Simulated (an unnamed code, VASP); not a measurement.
# One calculation of Rb2ClF, two programs

Contents of INCAR:

```
ALGO = Normal
EDIFF = 1E-6
ENCUT = 520
GGA = PE
ISIF = 2
ISMEAR = 0
LASPH = T
LCHARG = T
LELF = T
LREAL = F
LVHAR = T
LWAVE = F
NBANDS = 24
NELM = 100
PREC = Accurate
SIGMA = 0.01
```

The input KPOINTS:

```
k-points
0
Gamma
  6 6 6
```

Contents of POSCAR:

```
Rb2ClF
1.0
    2.1607199438      1.2474922412      7.1934881815
   -2.1607199438      1.2474922412      7.1934881815
    0.0000000000     -2.4949844824      7.1934881815
F Cl Rb
1 1 2
Direct
    1.0000000000      0.0000000000      0.0000000000
    0.5000000000      0.5000000000      0.5000000000
    0.2617576454      0.2617576454      0.2617576454
    0.7382423546      0.7382423546      0.7382423546
```

Input for the unnamed code:

```yaml
crystal:
  lattice:
    - [2.1607199438, 1.2474922412, 7.1934881815]
    - [-2.1607199438, 1.2474922412, 7.1934881815]
    - [0.0, -2.4949844824, 7.1934881815]
  atoms:
    - { symbol: F, position: [1.0, 0.0, 0.0] }
    - { symbol: Cl, position: [0.5, 0.5, 0.5] }
    - { symbol: Rb, position: [0.2617576454, 0.2617576454, 0.2617576454] }
    - { symbol: Rb, position: [0.7382423546, 0.7382423546, 0.7382423546] }
kpoints:
  mp_grid: { grid: [6, 6, 6] }
hamiltonian:
  xc: pbe
scf:
  occupations: { method: fixed }
  n_extra_bands: 5
output:
  forces: true
  stress: true
  eigenvalues: true
```

Alike in both runs: task single point; functional PBE; k mesh 6 × 6 × 6; no spin polarisation.

|  | VASP | unnamed code |
| --- | --- | --- |
| version | VASP 6.6.1 | unnamed code |
| potentials or method | VASP PAW PBE potentials, release 64 (F, Cl, Rb_sv) | plane waves, PAW |
| plane-wave cutoff (eV) | 520 | 420 |
| occupations | gaussian, width 0.01 eV | fixed |
| valence electrons in the cell | 32 | 32 |

|  | VASP | unnamed code | unnamed code less VASP |
| --- | --- | --- | --- |
| gap on the k mesh at the Fermi level (eV) | 4.89 | 4.89 | +0.004 |
| pressure (GPa) | 0.6 | 0.6 | +0.01 |
| rms of the force components (eV/Å) | 0.011 | 0.011 | +0.0007 |

Atom by atom the forces differ by 0.001 eV/Å (rms over components).

Run times:

- unnamed code: 2.2 s of wall time on 2 threads of an Arm Neoverse V1, started by `dft run input.yaml --threads 2 --pin off --max-ram 2764MiB --backend cpu --events-out ev --progress --plain --runs-dir out`.

Each time is that of a single run on a shared host, so it is rough. A run may also have computed things that aren't shown. The unnamed code was a development build.
